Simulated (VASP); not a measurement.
# PtS2 (P-3m1) in VASP: a series of runs

Runs on PtS2. Level: PBE+U. Tasks: single point.

All numbers are computed with VASP 6.6.1; they aren't measurements. Logs are shortened: lines on timing, memory, paths and dates and some standing lists are left out, and cuts for length are marked.

## (1) The cell of the first run

It takes space group P-3m1 (No. 164, trigonal). The conventional cell has a = 3.543 Å, b = 3.543 Å, c = 5.039 Å, α = 90.00°, β = 90.00°, γ = 120.00°. Within 3.2 Å of Pt (site symmetry -3m) lie 6 S at 2.40 Å. Within 3.3 Å of S (site symmetry 3m) lie 3 Pt at 2.40 Å and 6 S at 3.25 Å.

## (2) Single point, PBE+U, collinear spin

INCAR reads:

```
PREC = Accurate
ENCUT = 500
EDIFF = 1E-6
ISMEAR = 0
SIGMA = 0.05
LREAL = F
LASPH = T
NELM = 200
ALGO = Normal
ISIF = 2
LWAVE = F
LCHARG = F
ISPIN = 2
MAGMOM = 1.23 0.9 0.9
LORBIT = 11
NUPDOWN = 3.6
LMAXMIX = 4
LDAU = T
LDAUTYPE = 2
LDAUL = 2 -1
LDAUU = 1 0
LDAUJ = 0 0
LDAUPRINT = 1
GGA = PE
NBANDS = 22
GGA_COMPAT = F
```

KPOINTS reads:

```
regular mesh
0
Gamma
  6 6 4
```

POSCAR reads:

```
PtS2
1.0
    3.5431995400      0.0000000000      0.0000000000
   -1.7715997700      3.0685008100      0.0000000000
    0.0000000000      0.0000000000      5.0388000900
Pt S
1 2
Direct
    0.0000000000      0.0000000000      0.0000000000
    0.3333333333      0.6666666667      0.2500000000
    0.6666666667      0.3333333333      0.7500000000
```

Potentials or basis: VASP PAW PBE potentials, release 64 (Pt, S).

On the command line:

```
$ cat potpaw_PBE.64/Pt/POTCAR potpaw_PBE.64/S/POTCAR > POTCAR
$ mpirun -np 1 vasp_std > vasp.out
```

OUTCAR:

```text
PREC = Accurate
   ENCUT = 500
   EDIFF = 1E-6
   ISMEAR = 0
   LREAL = F
   LASPH = T
   NELM = 200
   ISIF = 2
   ISPIN = 2
   LORBIT = 11
   NUPDOWN = 3.6
   GGA = PE

 ion  position               nearest neighbor table
   1  0.000  0.000  0.000-   2 2.40   3 2.40   3 2.40   2 2.40   3 2.40   2 2.40
   2  0.333  0.667  0.250-   1 2.40   1 2.40   1 2.40
   3  0.667  0.333  0.750-   1 2.40   1 2.40   1 2.40

  LATTYP: Found a hexagonal cell.
 ALAT       =     3.5431995400
 C/A-ratio  =     1.4221045225

  Lattice vectors:

 A1 = (   3.5431995400,   0.0000000000,   0.0000000000)
 A2 = (  -1.7715997700,   3.0685008100,   0.0000000000)
 A3 = (   0.0000000000,   0.0000000000,   5.0388000900)

Analysis of symmetry for initial positions (statically):
=====================================================================
 Subroutine PRICEL returns:
 Original cell was already a primitive cell.

 Routine SETGRP: Setting up the symmetry group for a
 hexagonal supercell.

 Subroutine GETGRP returns: Found 12 space group operations
 (whereof 12 operations were pure point group operations)
 out of a pool of 24 trial point group operations.

The static configuration has the point symmetry D_3d.

Analysis of symmetry for dynamics (positions and initial velocities):
=====================================================================
 Subroutine PRICEL returns:
 Original cell was already a primitive cell.

 Routine SETGRP: Setting up the symmetry group for a
 hexagonal supercell.

 Subroutine GETGRP returns: Found 12 space group operations
 (whereof 12 operations were pure point group operations)
 out of a pool of 24 trial point group operations.

The dynamic configuration has the point symmetry D_3d.

Analysis of structural, dynamic, and magnetic symmetry:
=====================================================================
 Subroutine PRICEL returns:
 Original cell was already a primitive cell.

 Routine SETGRP: Setting up the symmetry group for a
 hexagonal supercell.

 Subroutine GETGRP returns: Found 12 space group operations
 (whereof 12 operations were pure point group operations)
 out of a pool of 24 trial point group operations.

The overall configuration has the point symmetry D_3d.

 Subroutine INISYM returns: Found 12 space group operations
 (whereof 12 operations are pure point group operations),
 and found     1 'primitive' translations

----------------------------------------------------------------------------------------

                                     Primitive cell

  volume of cell :      54.7834

  direct lattice vectors                    reciprocal lattice vectors
     3.543199540  0.000000000  0.000000000     0.282230789  0.162946022  0.000000000
    -1.771599770  3.068500810  0.000000000     0.000000000  0.325892044  0.000000000
     0.000000000  0.000000000  5.038800090     0.000000000  0.000000000  0.198459947

  length of vectors
     3.543199540  3.543199538  5.038800090     0.325892043  0.325892044  0.198459947

  position of ions in fractional coordinates (direct lattice)
     0.000000000  0.000000000  0.000000000
     0.333333333  0.666666667  0.250000000
     0.666666667  0.333333333  0.750000000

  ion indices of the primitive-cell ions
   primitive index   ion index
                 1           1
                 2           2
                 3           3

----------------------------------------------------------------------------------------

 KPOINTS: regular mesh

Automatic generation of k-mesh.
 Grid dimensions read from file:
 generate k-points for:    6    6    4
[... 75 lines left out ...]
   NUPDOWN=       3.6000    fix difference up-down
   EMIN   =  10.00;   EMAX   =-10.00  energy-range for DOS
   EFERMI =   0.00;   METHOD = LEGACY
   ISMEAR =     0;   SIGMA  =   0.05  broadening in eV -4-tet -1-fermi 0-gaus
   EFERMI_NEDOS =   21; number of points for ismear=-14 and -15
   IALGO  =     38    algorithm
   IMIX   =      4    mixing-type and parameters
     AMIX     =   0.40;   BMIX     =  1.00
     AMIX_MAG =   1.60;   BMIX_MAG =  1.00
  volume/ion in A,a.u.               =      18.26       123.23
  Fermi-wavevector in a.u.,A,eV,Ry     =   1.207812  2.282434 19.848318  1.458810
  Thomas-Fermi vector in A             =   2.343439
   LORBIT       =     11    0 simple, 1 ext, 2 COOP (PROOUT), +10 PAW based schemes
 LDA+U is selected, type is set to LDAUTYPE =  2
   angular momentum for each species LDAUL =     2   -1
   U (eV)           for each species LDAUU =   1.0  0.0
   J (eV)           for each species LDAUJ =   0.0  0.0
   GGA     = PE    functional components
   LHFCALC =     F    Hartree Fock is set to
   AEXX    =    0.0000 exact exchange contribution
   IVDW    =     0    specifies the selected vdW correction
   LEPSILON=     F    determine dielectric tensor
   LRPA    =     F    only Hartree local field effects (RPA)
 spin polarized calculation
 Gauss-broadening in eV      SIGMA  =   0.05
  energy-cutoff  :      500.00
  volume of cell :       54.78
 maximum number of plane-waves:      1411
 NGX is ok and might be reduce to    28

atom =   1  type =  1  l = 2

 onsite density matrix

spin component  1

  0.9302  0.0000 -0.0000 -0.0200 -0.0000
  0.0000  0.9500  0.0000  0.0000 -0.0200
 -0.0000  0.0000  0.9214  0.0000 -0.0000
 -0.0200  0.0000  0.0000  0.9500 -0.0000
 -0.0000 -0.0200 -0.0000 -0.0000  0.9302

spin component  2

  0.7096 -0.0000  0.0000  0.0604  0.0000
 -0.0000  0.6707 -0.0000 -0.0000  0.0604
  0.0000 -0.0000  0.7450 -0.0000 -0.0000
  0.0604 -0.0000 -0.0000  0.6707  0.0000
  0.0000  0.0604 -0.0000  0.0000  0.7096

 occupancies and eigenvectors

  o =  0.6267  v =  0.0000  0.0000  0.0000  0.0000  0.0000  0.0000  0.8082 -0.0000 -0.0000 -0.5889      0.0000  0.0000  0.0000  0.0000  0.0000  0.0000  0.0000  0.0000  0.0000  0.0000
  o =  0.6267  v =  0.0000  0.0000  0.0000  0.0000  0.0000 -0.5889  0.0000  0.0000  0.8082 -0.0000      0.0000  0.0000  0.0000  0.0000  0.0000  0.0000  0.0000  0.0000  0.0000  0.0000
  o =  0.7450  v =  0.0000  0.0000  0.0000  0.0000  0.0000  0.0000  0.0000  1.0000  0.0000  0.0000      0.0000  0.0000  0.0000  0.0000  0.0000  0.0000  0.0000  0.0000  0.0000  0.0000
  o =  0.7536  v =  0.0000  0.0000  0.0000  0.0000  0.0000 -0.0000  0.5889 -0.0000 -0.0000  0.8082      0.0000  0.0000  0.0000  0.0000  0.0000  0.0000  0.0000  0.0000  0.0000  0.0000
  o =  0.7536  v =  0.0000  0.0000  0.0000  0.0000  0.0000  0.8082  0.0000 -0.0000  0.5889  0.0000      0.0000  0.0000  0.0000  0.0000  0.0000  0.0000  0.0000  0.0000  0.0000  0.0000
  o =  0.9178  v = -0.0000  0.5273  0.0000 -0.0000  0.8497  0.0000  0.0000  0.0000  0.0000  0.0000      0.0000  0.0000  0.0000  0.0000  0.0000  0.0000  0.0000  0.0000  0.0000  0.0000
  o =  0.9178  v = -0.8497 -0.0000 -0.0000 -0.5273 -0.0000  0.0000  0.0000  0.0000  0.0000  0.0000      0.0000  0.0000  0.0000  0.0000  0.0000  0.0000  0.0000  0.0000  0.0000  0.0000
  o =  0.9214  v = -0.0000  0.0000 -1.0000 -0.0000  0.0000  0.0000  0.0000  0.0000  0.0000  0.0000      0.0000  0.0000  0.0000  0.0000  0.0000  0.0000  0.0000  0.0000  0.0000  0.0000
  o =  0.9624  v = -0.0000 -0.8497 -0.0000  0.0000  0.5273  0.0000  0.0000  0.0000  0.0000  0.0000      0.0000  0.0000  0.0000  0.0000  0.0000  0.0000  0.0000  0.0000  0.0000  0.0000
  o =  0.9624  v = -0.5273  0.0000  0.0000  0.8497 -0.0000  0.0000  0.0000  0.0000  0.0000  0.0000      0.0000  0.0000  0.0000  0.0000  0.0000  0.0000  0.0000  0.0000  0.0000  0.0000

 number of electron      22.0000000 magnetization       3.5999974

 Free energy of the ion-electron system (eV)
  ---------------------------------------------------
  ext. energy  EPLUGINS =         0.00000000
  ---------------------------------------------------
  free energy    TOTEN  =       -10.61434951 eV

  energy without entropy =      -10.61100642  energy(sigma->0) =      -10.61267796

 E-fermi :   5.3278     XC(G=0): -10.6994

 val. band max:        8.2559922736   @ k =   0.3333   0.0000   0.2500
 cond. band min:       5.3344571085   @ k =   0.3333   0.0000   0.0000
 fundamental gap:     -2.9215351651
 Fermi energy:         8.3037138995

 spin component 1

 k-point     1 :       0.0000    0.0000    0.0000
  band No.  band energies     occupation
      1      -8.9015      1.00000
      2      -6.1704      1.00000
      3      -0.7585      1.00000
      4      -0.1570      1.00000
      5      -0.1570      1.00000
      6       2.5550      1.00000
[... 589 lines left out ...]
     21      18.0312      0.00000
     22      20.1060      0.00000
 Fermi energy:         5.3277793677

 spin component 2

 k-point     1 :       0.0000    0.0000    0.0000
  band No.  band energies     occupation
      1      -7.9204      1.00000
      2      -5.0155      1.00000
      3       0.1812      1.00000
      4       0.9348      1.00000
      5       0.9348      1.00000
      6       3.4674      1.00000
[... 589 lines left out ...]
     21      18.7645      0.00000
     22      21.0184      0.00000

------------------------ aborting loop because EDIFF is reached ----------------------------------------

  FORCE on cell =-STRESS in cart. coord.  units (eV):
  Direction    XX          YY          ZZ          XY          YZ          ZX
  --------------------------------------------------------------------------------------
  -------------------------------------------------------------------------------------
  Total        6.2242420      6.2242420      5.4532775      0.0000000      0.0000000      0.0000000
  in kB      182.0321383    182.0321381    159.4847639      0.0000000      0.0000000      0.0000000
  external PRESSURE =     174.5163468 kB  Pullay stress =       0.0000000 kB

 VOLUME and BASIS-vectors are now :
 -----------------------------------------------------------------------------
  energy-cutoff  :      500.00
  volume of cell :       54.78
      direct lattice vectors                 reciprocal lattice vectors
     3.543199540  0.000000000  0.000000000     0.282230789  0.162946022  0.000000000
    -1.771599770  3.068500810  0.000000000     0.000000000  0.325892044  0.000000000
     0.000000000  0.000000000  5.038800090     0.000000000  0.000000000  0.198459947

 POSITION                                       TOTAL-FORCE (eV/Angst)
 -----------------------------------------------------------------------------------
      0.00000      0.00000      0.00000        -0.000000      0.000000      0.000000
     -0.00000      2.04567      1.25970         0.000000      0.000000      1.484010
      1.77160      1.02283      3.77910        -0.000000     -0.000000     -1.484010
 -----------------------------------------------------------------------------------
    total drift:                               -0.000000     -0.000000     -0.000000

  FREE ENERGIE OF THE ION-ELECTRON SYSTEM (eV)
  ---------------------------------------------------
  free  energy   TOTEN  =       -10.6143495054 eV

  energy  without entropy=      -10.6110064199  energy(sigma->0) =      -10.61267796

 total charge

# of ion       s       p       d       tot
------------------------------------------
    1        0.687   0.643   8.132   9.461
    2        1.376   2.237   0.000   3.613
    3        1.376   2.237   0.000   3.613
--------------------------------------------------
tot          3.438   5.118   8.132  16.687

 magnetization (x)

# of ion       s       p       d       tot
------------------------------------------
    1       -0.005   0.101   1.176   1.273
    2        0.052   0.701   0.000   0.753
    3        0.052   0.701   0.000   0.753
--------------------------------------------------
tot          0.099   1.503   1.176   2.779
```

Wall time 38 s (1 thread of Intel Xeon (Emerald Rapids), shared host); peak memory 0.22 GiB.

Results:

```
Free energy                                           : -10.6143 eV
Pressure                                              : 17.5 GPa
Largest force                                         : 1.484 eV/Å
Net moment                                            : 3.60 μB per cell
Site moments                                          : Pt +1.27; S +0.75 μB
Valence electrons inside the program's atomic spheres : Pt 9.46; S 3.61
```

Forces on the atoms (eV/Å):
```
Pt   0.000  0.000  0.000
S    0.000  0.000  1.484
S    0.000  0.000 -1.484
```

Stress tensor (GPa, compression positive):
```
18.20  0.00  0.00
 0.00 18.20  0.00
 0.00  0.00 15.95
```

Eigenvalues of the final occupation matrices:
```tsv
site	spin	trace	eigenvalues
site 1 d	1	4.68	0.92 0.92 0.92 0.96 0.96
site 1 d	2	3.51	0.63 0.63 0.74 0.75 0.75
```

Caveat: the cell stands under pressure; spin-orbit coupling is left out, which moves the levels of the heavy elements; the total moment is fixed, so each spin has its own Fermi level and the state may be an excited one; forces of over 1 eV/Å act on the atoms, so gaps and moduli don't describe the material at rest.

## (3) Single point, PBE+U, collinear spin

INCAR reads:

```
SYSTEM = PtS2
  PREC = Accurate
  ENCUT = 500
  EDIFF = 1E-6
  ISMEAR = 0
  SIGMA = 0.05
  LREAL = .FALSE.
  LASPH = .TRUE.
  NELM = 200
  ALGO = Normal
  ISIF = 2
  LWAVE = .FALSE.
  LCHARG = .FALSE.
  ISPIN = 2
  MAGMOM = 4 0 0
  LORBIT = 11
  LMAXMIX = 4
  LDAU = .TRUE.
  LDAUTYPE = 2
  LDAUL = 2 -1
  LDAUU = 1 0
  LDAUJ = 0 0
  LDAUPRINT = 1
  GGA = PE
  NBANDS = 22
  GGA_COMPAT = .FALSE.
```

KPOINTS reads:

```
Automatic mesh
0
G
  6 6 4
  0 0 0
```

POSCAR is that of step 2.

Potentials or basis: VASP PAW PBE potentials, release 64 (Pt, S).

On the command line:

```
$ cat potpaw_PBE.64/Pt/POTCAR potpaw_PBE.64/S/POTCAR > POTCAR
$ mpirun -np 1 vasp_std > vasp.out
```

It took 66 s on 1 thread of AMD EPYC (Zen 3), shared host; peak memory 0.19 GiB.

The run converged. Its results:

```
Free energy                                           : -14.6460 eV
Pressure                                              : 1.4 GPa
Largest force                                         : 0.405 eV/Å
Band gap on the k mesh                                : 0.53 eV (least direct gap 1.33 eV)
Net moment                                            : 0.00 μB per cell
Valence electrons inside the program's atomic spheres : Pt 9.47; S 3.63
```

Forces in eV/Å, atoms in the order of the input:
```
Pt   0.000  0.000  0.000
S    0.000  0.000 -0.405
S    0.000  0.000  0.405
```

Stress tensor (GPa, compression positive):
```
2.11 0.00 0.00
0.00 2.11 0.00
0.00 0.00 0.03
```

Levels at points of the mesh, in eV from the valence-band top:
Spin up:
```tsv
k point	band 9	band 10	band 11	band 12	band 13	band 14
(0.00, 0.00, 0.00)	-1.12	-1.12	0.00	1.74	1.74	4.53
(0.50, 0.00, 0.00)	-3.22	-3.21	-2.66	1.24	2.38	5.37
(0.00, 0.00, 0.50)	-1.44	-1.44	-1.38	2.41	2.41	5.55
(0.50, 0.00, 0.50)	-2.95	-2.67	-1.50	1.35	2.04	4.94
```
Spin down:
```csv
k point,band 7,band 8,band 9,band 10,band 11,band 12,band 13,band 14,band 15,band 16
"(0.00, 0.00, 0.00)",-4.04,-2.41,-1.12,-1.12,0.00,1.74,1.74,4.53,5.27,8.01
"(0.50, 0.00, 0.00)",-3.52,-3.35,-3.22,-3.21,-2.66,1.24,2.38,5.37,6.37,7.85
"(0.00, 0.00, 0.50)",-4.06,-2.88,-1.44,-1.44,-1.38,2.41,2.41,5.55,6.96,7.67
"(0.50, 0.00, 0.50)",-3.45,-3.35,-2.95,-2.67,-1.50,1.35,2.04,4.94,5.27,7.41
```

Eigenvalues of the final occupation matrices:
```csv
site,spin,trace,eigenvalues
site 1 d,1,4.04,0.66 0.66 0.91 0.91 0.91
site 1 d,2,4.04,0.66 0.66 0.91 0.91 0.91
```

Caveat: spin-orbit coupling is left out, which moves the levels of the heavy elements. A k mesh can miss the band edges.
